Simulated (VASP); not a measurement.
# RbBr (P1) in VASP: further runs, part 2 of 2

VASP 6.6.1.

## Step 4: Single point, r2SCAN

Input file POSCAR:

```
RbBr
1.0
    5.8901391669      0.0000000000      0.0000000000
   -2.9450695835      5.1010101504      0.0000000000
    0.0000000000      0.0000000000      6.8703324972
Rb Br
2 2
Direct
    0.3445118791      0.6395111760     -0.0497917677
    0.6818020246      0.3337991789      0.4356876470
    0.3378186788      0.6871678151      0.4405361751
    0.6340351926      0.3413802264      0.9228093404
```

Input file INCAR.step1:

```
PREC = Accurate ; ENCUT = 520
ISMEAR = -1 ; SIGMA = 0.146
LREAL = F ; LASPH = T
NELM = 60 ; NBANDS = 24
GGA = PE ; ALGO = Normal
EDIFF = 1E-4 ; LWAVE = T
LCHARG = F
```

Input file INCAR.step2:

```
PREC = Accurate ; ENCUT = 520
EDIFF = 1E-7 ; ISMEAR = -1
SIGMA = 0.146 ; LREAL = F
LASPH = T ; NELM = 60
ALGO = Normal ; ISIF = 2
LWAVE = F ; LCHARG = F
METAGGA = R2SCAN ; LMIXTAU = T
NBANDS = 24 ; ISTART = 1
```

Input file KPOINTS:

```
regular mesh
0
Gamma
  6 6 2
```

The run is started by

```
$ cat potpaw_PBE.64/Rb_sv/POTCAR potpaw_PBE.64/Br/POTCAR > POTCAR
$ cp INCAR.step1 INCAR
$ mpirun -np 1 vasp_std > vasp.out
$ cp INCAR.step2 INCAR
$ mpirun -np 1 vasp_std > vasp.out
```

Wall time 32 min (1 thread of Intel Xeon 8259CL, shared host); peak memory 0.46 GiB.

Results (log left out):

| Quantity | Value |
| --- | --- |
| Free energy | -61.8686 eV |
| Pressure | 0.5 GPa |
| Largest force | 0.899 eV/Å |
| Band gap on the k mesh | 4.66 eV |

Forces in eV/Å, atoms in the order of the input:
```
Rb  -0.768  0.456 -0.100
Rb  -0.123  0.106 -0.057
Br   0.116 -0.138  0.037
Br   0.776 -0.425  0.120
```

Stress tensor (GPa, compression positive):
```
 0.96 -0.69 -0.13
-0.69  0.35  0.07
-0.13  0.07  0.08
```

Levels at points of the mesh, in eV from the valence-band top:
| k point | band 12 | band 13 | band 14 | band 15 | band 16 | band 17 | band 18 | band 19 | band 20 | band 21 |
| --- | --- | --- | --- | --- | --- | --- | --- | --- | --- | --- |
| (0.00, 0.00, 0.00) | -0.34 | -0.31 | -0.25 | -0.18 | 0.00 | 4.66 | 7.58 | 7.70 | 7.85 | 8.60 |
| (0.50, 0.00, 0.00) | -0.34 | -0.29 | -0.28 | -0.11 | -0.07 | 6.36 | 6.81 | 6.90 | 7.24 | 8.15 |
| (0.00, 0.50, 0.00) | -0.34 | -0.28 | -0.23 | -0.17 | -0.10 | 6.28 | 6.88 | 6.91 | 7.26 | 8.29 |
| (0.50, 0.50, 0.00) | -0.36 | -0.29 | -0.26 | -0.14 | -0.09 | 6.10 | 6.92 | 7.04 | 7.19 | 8.28 |
| (0.00, 0.00, 0.50) | -0.47 | -0.32 | -0.31 | -0.29 | -0.22 | 5.76 | 5.86 | 8.56 | 8.79 | 8.85 |
| (0.50, 0.00, 0.50) | -0.66 | -0.28 | -0.25 | -0.21 | -0.16 | 6.53 | 6.82 | 8.16 | 8.27 | 8.35 |
| (0.00, 0.50, 0.50) | -0.68 | -0.28 | -0.22 | -0.21 | -0.16 | 6.51 | 6.80 | 8.03 | 8.22 | 8.29 |
| (0.50, 0.50, 0.50) | -0.67 | -0.24 | -0.23 | -0.20 | -0.17 | 6.29 | 6.79 | 7.96 | 8.21 | 8.37 |

Caveat: the k points lie up to 0.46 Å⁻¹ apart; the atoms stand as in a frame of molecular dynamics; the structure was generated, so it needn't be the stable form of RbBr; the PAW data sets were made with another functional, which shifts forces and pressure a little.

## Step 5: Single point, r2SCAN

Input file POSCAR:

```
RbBr
1.0
    5.8892320000      0.0000000000      0.0000000000
   -2.9446160000      5.1002240000      0.0000000000
    0.0000000000      0.0000000000      6.8692740000
Rb Br
2 2
Direct
    0.3338152479      0.6794238841     -0.0707435749
    0.6748561217      0.3402101555      0.4559726399
    0.3328957797      0.6518539186      0.4223532210
    0.6616200522      0.3206468971      0.9376003927
```

Input file INCAR.step1:

```
SYSTEM = RbBr
ALGO = Normal
EDIFF = 1E-4
ENCUT = 520
GGA = PE
ISMEAR = -1
LASPH = .TRUE.
LCHARG = .FALSE.
LREAL = .FALSE.
LWAVE = .TRUE.
NBANDS = 24
NELM = 80
PREC = Accurate
SIGMA = 0.026
```

Input file INCAR.step2:

```
SYSTEM = RbBr
ALGO = Normal
EDIFF = 1E-7
ENCUT = 520
ISIF = 2
ISMEAR = -1
ISTART = 1
LASPH = .TRUE.
LCHARG = .TRUE.
LELF = .TRUE.
LMIXTAU = .TRUE.
LREAL = .FALSE.
LVHAR = .TRUE.
LWAVE = .FALSE.
METAGGA = R2SCAN
NBANDS = 24
NELM = 80
PREC = Accurate
SIGMA = 0.026
```

Input file KPOINTS:

```
k-points
0
G
  6 6 2
  0 0 0
```

Potentials or basis: VASP PAW PBE potentials, release 64 (Rb_sv, Br).

The run is started by

```
$ cat potpaw_PBE.64/Rb_sv/POTCAR potpaw_PBE.64/Br/POTCAR > POTCAR
$ cp INCAR.step1 INCAR
$ mpirun -np 1 vasp_std > vasp.out
$ cp INCAR.step2 INCAR
$ mpirun -np 1 vasp_std > vasp.out
```

OUTCAR:

```text
SYSTEM = RbBr
   EDIFF = 1E-7
   ENCUT = 520
   ISIF = 2
   ISMEAR = -1
   ISTART = 1
   LASPH = .TRUE.
   LREAL = .FALSE.
   METAGGA = R2SCAN
   NELM = 80
   PREC = Accurate

 ion  position               nearest neighbor table
   1  0.334  0.679  0.929-   4 3.27   3 3.39   4 3.43   3 3.49   4 3.50   2 4.68   2 4.68   2 4.75
                             2 4.94   2 4.94   2 5.01
   2  0.675  0.340  0.456-   4 3.31   3 3.34   3 3.37   3 3.52   4 3.56   1 4.68   1 4.68   1 4.75
                             1 4.94   1 4.94   1 5.01
   3  0.333  0.652  0.422-   2 3.34   2 3.37   1 3.39   1 3.49   2 3.52
   4  0.662  0.321  0.938-   1 3.27   2 3.31   1 3.43   1 3.50   2 3.56

  LATTYP: Found a hexagonal cell.
 ALAT       =     5.8892320000
 C/A-ratio  =     1.1664125305

  Lattice vectors:

 A1 = (   5.8892320000,   0.0000000000,   0.0000000000)
 A2 = (  -2.9446160000,   5.1002240000,   0.0000000000)
 A3 = (   0.0000000000,   0.0000000000,   6.8692740000)

Analysis of symmetry for initial positions (statically):
=====================================================================
 Subroutine PRICEL returns:
 Original cell was already a primitive cell.

[... 176 lines left out ...]
 cond. band min:       1.6738862739   @ k =   0.0000   0.0000   0.0000
 fundamental gap:      4.6438754008
 Fermi energy:        -2.3565619966

 k-point     1 :       0.0000    0.0000    0.0000
  band No.  band energies     occupation
      1     -28.3574      2.00000
      2     -28.3469      2.00000
      3     -15.5168      2.00000
      4     -15.4714      2.00000
      5     -12.0092      2.00000
      6     -11.9720      2.00000
[... 637 lines left out ...]
     23       6.0677      0.00000
     24       6.3140      0.00000

 [... further k-points ...]

------------------------ aborting loop because EDIFF is reached ----------------------------------------

  FORCE on cell =-STRESS in cart. coord.  units (eV):
  Direction    XX          YY          ZZ          XY          YZ          ZX
  --------------------------------------------------------------------------------------
  -------------------------------------------------------------------------------------
  Total        0.0251691      0.2030226      0.2786207      0.0490817     -0.0385534      0.0064053
  in kB        0.1954424      1.5765080      2.1635414      0.3811286     -0.2993743      0.0497384
  external PRESSURE =       1.3118306 kB  Pullay stress =       0.0000000 kB

 VOLUME and BASIS-vectors are now :
 -----------------------------------------------------------------------------
  energy-cutoff  :      520.00
  volume of cell :      206.33
      direct lattice vectors                 reciprocal lattice vectors
     5.889232000  0.000000000  0.000000000     0.169801427  0.098034910  0.000000000
    -2.944616000  5.100224000  0.000000000     0.000000000  0.196069820  0.000000000
     0.000000000  0.000000000  6.869274000     0.000000000  0.000000000  0.145575792

 POSITION                                       TOTAL-FORCE (eV/Angst)
 -----------------------------------------------------------------------------------
     -0.03473      3.46521      6.38332         0.045397     -0.192187      0.015314
      2.97260      1.73515      3.13220         0.011967     -0.112398     -0.247232
      0.04104      3.32460      2.90126        -0.026421      0.120933      0.116068
      2.95225      1.63537      6.44063        -0.030944      0.183652      0.115850
 -----------------------------------------------------------------------------------
    total drift:                                0.000773     -0.000543      0.002455

  FREE ENERGIE OF THE ION-ELECTRON SYSTEM (eV)
  ---------------------------------------------------
  free  energy   TOTEN  =       -62.0017507835 eV

  energy  without entropy=      -62.0017507835  energy(sigma->0) =      -62.00175078
```

OUTCAR.step1:

```text
SYSTEM = RbBr
   EDIFF = 1E-4
   ENCUT = 520
   GGA = PE
   ISMEAR = -1
   LASPH = .TRUE.
   LREAL = .FALSE.
   NELM = 80
[... 877 lines left out ...]
      2.97260      1.73515      3.13220         0.011370     -0.104873     -0.230163
      0.04104      3.32460      2.90126        -0.024237      0.112363      0.110301
      2.95225      1.63537      6.44063        -0.029449      0.171791      0.103744
 -----------------------------------------------------------------------------------
    total drift:                                0.000286     -0.001424     -0.000706

  FREE ENERGIE OF THE ION-ELECTRON SYSTEM (eV)
  ---------------------------------------------------
  free  energy   TOTEN  =       -12.0120310033 eV

  energy  without entropy=      -12.0120310033  energy(sigma->0) =      -12.01203100
```

It took 8.6 min on 1 thread of Intel Xeon Platinum 8559C (Emerald Rapids), shared host; peak memory 0.45 GiB.

What came out:

- Free energy: -62.0018 eV
- Pressure: 0.1 GPa
- Largest force: 0.272 eV/Å
- Band gap on the k mesh: 4.64 eV

Forces in eV/Å, atoms in the order of the input:
```
Rb   0.045 -0.192  0.015
Rb   0.012 -0.112 -0.247
Br  -0.026  0.121  0.116
Br  -0.031  0.184  0.116
```

Caveat: the k points lie up to 0.46 Å⁻¹ apart; the atoms stand as in a frame of molecular dynamics; the structure was generated, so it needn't be the stable form of RbBr; the PAW data sets were made with another functional, which shifts forces and pressure a little. A k mesh can miss the band edges.

## Step 6: The runs side by side

```csv
cell,smearing,gap on the mesh (eV),pressure (GPa),largest force (eV/Å)
"a = 5.890, b = 5.890, c = 6.870 Å, angles 90.0, 90.0, 120.0°, 4 atoms, atomic positions A",fermi-dirac 0.146 eV,4.65,0.1,0.22
"a = 5.890, b = 5.890, c = 6.870 Å, angles 90.0, 90.0, 120.0°, 4 atoms, atomic positions B",fermi-dirac 0.146 eV,4.65,0.2,0.51
"a = 5.890, b = 5.890, c = 6.870 Å, angles 90.0, 90.0, 120.0°, 4 atoms, atomic positions C",fermi-dirac 0.146 eV,4.66,0.5,0.90
"a = 5.889, b = 5.889, c = 6.869 Å, angles 90.0, 90.0, 120.0°, 4 atoms, atomic positions D",fermi-dirac 0.026 eV,4.64,0.1,0.27
```

Alike in all rows: task single point; level r2SCAN; potentials or basis VASP PAW PBE potentials, release 64 (Rb_sv, Br); no spin polarisation; k mesh 6 × 6 × 2; cutoff (eV) 520.

Caveats: all runs use coarse meshes; the atoms stand as in a frame of molecular dynamics; the structure was generated, so it needn't be the stable form of RbBr; the PAW data sets were made with another functional, which shifts forces and pressure a little.

Absolute energies hang on the potentials; compare differences alone.
